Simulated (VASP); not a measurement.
Si2Ge:

```
Si Ge
1.0
     5.15543    0.00000    0.00000
     0.00000    5.15543    0.00000
     0.00000    0.00000    3.54732
Si Ge
4 2
Direct
  0.19529 0.80471 0.00000
  0.69529 0.69529 0.50000
  0.80471 0.19529 0.00000
  0.30471 0.30471 0.50000
  0.50000 0.50000 0.00000
  0.00000 0.00000 0.50000
```

The cell was generated, and may not be a known phase.

- Program: VASP 6.6.1
- Task: relaxation of cell and atoms
- Functional: PBE
- Potentials or basis: VASP PAW PBE potentials, release 64 (Si, Ge_d)
- Cutoff: 500 eV
- k mesh: 3 × 3 × 5
- Occupations: gaussian, width 0.2 eV
- Spin: no spin polarisation

At the start: pressure 36.4 GPa; volume 15.71 Å³/atom.

Question: How do energy, volume and symmetry change on relaxing?

Answer: Over 5 steps the energy falls by 500.1 meV/atom and the volume is 21.55 Å³/atom (+37.1 %); space group P4_2/mnm (No. 136, to 0.1 Å) before and after.

The path:
```csv
step,energy change (eV),largest force (eV/Å),pressure (GPa),volume (Å³)
1,0.0000,0.0311,36.45,94.28
2,-2.4255,0.2294,-6.53,151.92
3,-2.9818,0.2375,0.34,128.16
4,-2.9822,0.2381,0.01,128.91
5,-3.0005,0.0755,-0.07,129.28
```

Final structure:
```
Si Ge
1.0
     5.72261    0.00000    0.00000
     0.00000    5.72261    0.00000
     0.00000    0.00000    3.94763
Si Ge
4 2
Direct
  0.19383 0.80617 0.00000
  0.69383 0.69383 0.50000
  0.80617 0.19383 0.00000
  0.30617 0.30617 0.50000
  0.50000 0.50000 0.00000
  0.00000 0.00000 0.50000
```

Caveat: the k points lie up to 0.37 Å⁻¹ apart in the final cell, too coarse for converged energies and pressures of a metal; the volume moved by over 15 % at a fixed basis, so the end points are rough; the highest band is partly filled, so the run has too few bands; the relaxation stopped at a loose force limit of 0.08 eV/Å, so its end isn't a converged minimum.

Timing: the PBE cell relaxation behind this (6 atoms in its input) needed 76 s on one MPI rank of Intel Xeon 8481C. Command: `mpirun -np 1 vasp_std > vasp.out`. The host was shared with other jobs.
